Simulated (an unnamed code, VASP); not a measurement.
## Ga2I in VASP and in the unnamed code

```xyz
6
Lattice="-2.2440 2.2440 7.8025 2.2440 -2.2440 7.8025 2.2440 2.2440 -7.8025" Properties=species:S:1:pos:R:3 pbc="T T T"
Ga    0.0000    0.0000    6.4995
Ga    2.2440    0.0000    2.5982
Ga    2.2440    0.0000    5.2043
Ga    0.0000    0.0000    9.1055
I     0.0000    0.0000    0.0000
I     0.0000    2.2440    3.9012
```

Alike in both runs: task single point; functional PBE; k mesh 6 × 6 × 6; occupations gaussian, width 0.1 eV; no spin polarisation.

```csv
,VASP,unnamed code
version,VASP 6.6.1,unnamed code
potentials or method,"VASP PAW PBE potentials, release 64 (Ga_d, I)","scalar-relativistic, plane waves, PAW"
plane-wave cutoff (eV),520,420
valence electrons in the cell,66,86
```

```tsv
	VASP	unnamed code	unnamed code less VASP
gap on the k mesh at the Fermi level (eV)	none	none	-
pressure (GPa)	2.8	2.8	-0.06
traceless stress, the component that is largest in VASP (GPa)	-0.14	-0.16	-0.024
rms of the force components (eV/Å)	0.090	0.090	-0.0001
```

Atom by atom the forces differ by 0.000 eV/Å (rms over components). A gap of «none» marks a metal or a gap that the smearing closes. VASP's potentials hold 66 valence electrons a cell and the unnamed code's 86, so a difference there can come from the potentials and not from the codes.

Neither program's run includes spin-orbit coupling.

Cost of the runs:

|  | VASP | unnamed code |
| --- | --- | --- |
| wall time | not given | 7.2 s |
| run on | 1 core | 1 thread |
| processor | virtual AMD Turin | Intel Xeon 6975P-C (Granite Rapids) |
| launch command | `mpirun -np 1 vasp_std > vasp.out` | `dft run input.yaml --threads 1 --pin off --max-ram 2560MiB --backend cpu --events-out ev --progress --plain --runs-dir out` |

Each run was timed once on a shared host, so it is rough. A time includes anything else that the run computed. The unnamed code was a development build. These times show the scale of the cost.
